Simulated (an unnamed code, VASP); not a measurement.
# Tl: VASP beside the unnamed code

INCAR

```
SYSTEM = Tl
ALGO = Normal
EDIFF = 1E-6
ENCUT = 520
GGA = PS
ISIF = 2
ISMEAR = 1
LASPH = .TRUE.
LCHARG = .TRUE.
LELF = .TRUE.
LREAL = .FALSE.
LVHAR = .TRUE.
LWAVE = .FALSE.
NBANDS = 20
NELM = 60
PREC = Accurate
SIGMA = 0.1
```

The input KPOINTS:

```
k-points
0
G
  27 27 15
  0 0 0
```

File POSCAR:

```
Tl
1.0
    3.4617901980      0.0000000000      0.0000000000
   -1.7308950990      2.9979982540      0.0000000000
    0.0000000000      0.0000000000      5.5118891270
Tl
2
Direct
    0.0000000000      0.0000000000      0.0000000000
    0.3333333333      0.6666666667      0.5000000000
```

Input for the unnamed code:

```yaml
crystal:
  lattice:
    - [3.461790198, 0.0, 0.0]
    - [-1.730895099, 2.997998254, 0.0]
    - [0.0, 0.0, 5.511889127]
  atoms:
    - { symbol: Tl, position: [0.0, 0.0, 0.0] }
    - { symbol: Tl, position: [0.3333333333, 0.6666666667, 0.5] }
kpoints:
  mp_grid: { grid: [27, 27, 15] }
scf:
  occupations: { method: cold, width: 0.1 }
hamiltonian:
  xc: pbesol
  pseudopotentials: { kind: paw }
output:
  forces: true
  stress: true
  populations: false
```

Alike in both runs: task single point; functional PBEsol; k mesh 27 × 27 × 15; no spin polarisation.

```csv
,VASP,unnamed code
version,VASP 6.6.1,unnamed code
potentials or method,"VASP PAW PBE potentials, release 64 (Tl_d)","plane-wave PAW, scalar-relativistic"
plane-wave cutoff (eV),520,420
occupations,"methfessel-paxton of order 1, width 0.1 eV","cold, width 0.1 eV"
valence electrons in the cell,26,26
```

```csv
,VASP,unnamed code,unnamed code less VASP
pressure (GPa),-0.1,0.0,+0.07
"traceless stress, the component that is largest in VASP (GPa)",-0.13,-0.12,+0.008
```

VASP's potentials were made for PBE, not for PBEsol.

Spin-orbit coupling is off throughout.

Run times:

|  | VASP | unnamed code |
| --- | --- | --- |
| wall time | not given | 26 s |
| run on | 1 core | 2 threads |
| processor | Intel Xeon 8259CL | Intel Xeon at 2.3 GHz |
| launch command | `mpirun -np 1 vasp_std > vasp.out` | `dft run input.yaml --threads 2 --pin off --max-ram 4096MiB --backend cpu --events-out ev --progress --plain --runs-dir out` |

Each run was timed once on a shared host, so it is rough. A time includes anything else that the run computed. The unnamed code was a development build.
